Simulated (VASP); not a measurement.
Si (a cell with a defect), 17 atoms in the cell. The cell holds a defect, 17 atoms: a = 7.679 Å, b = 7.679 Å, c = 7.679 Å, α = 60.00°, β = 60.00°, γ = 60.00°. 

```yaml
Program: VASP 6.6.1
Task: single point
Functional: PBE
Dispersion: D3(BJ)
Potentials_or_basis: VASP PAW PBE potentials, release 64 (Si)
Cutoff: 400 eV
k_mesh: 2 × 2 × 2
Occupations: gaussian, width 0.05 eV
Spin: no spin polarisation
Dipole_correction: no
Further_INCAR_settings: ALGO = Normal; EDIFF = 1e-06; NBANDS = 48
```

Potentials or basis: VASP PAW PBE potentials, release 64 (Si).

Run with:

```console
$ cat potpaw_PBE.64/Si/POTCAR > POTCAR
$ mpirun -np 1 vasp_std > vasp.out
```

Hardware: 1 thread of Intel(R) Xeon(R) Processor (Emerald Rapids), with other jobs on the host.

Problem. Estimate the wall time of this run.

Solution. Wall time 2.2 min on 1 thread of Intel(R) Xeon(R) Processor (Emerald Rapids) (shared host), peak memory 0.34 GiB. Counts: scf iterations 14, k points 8.
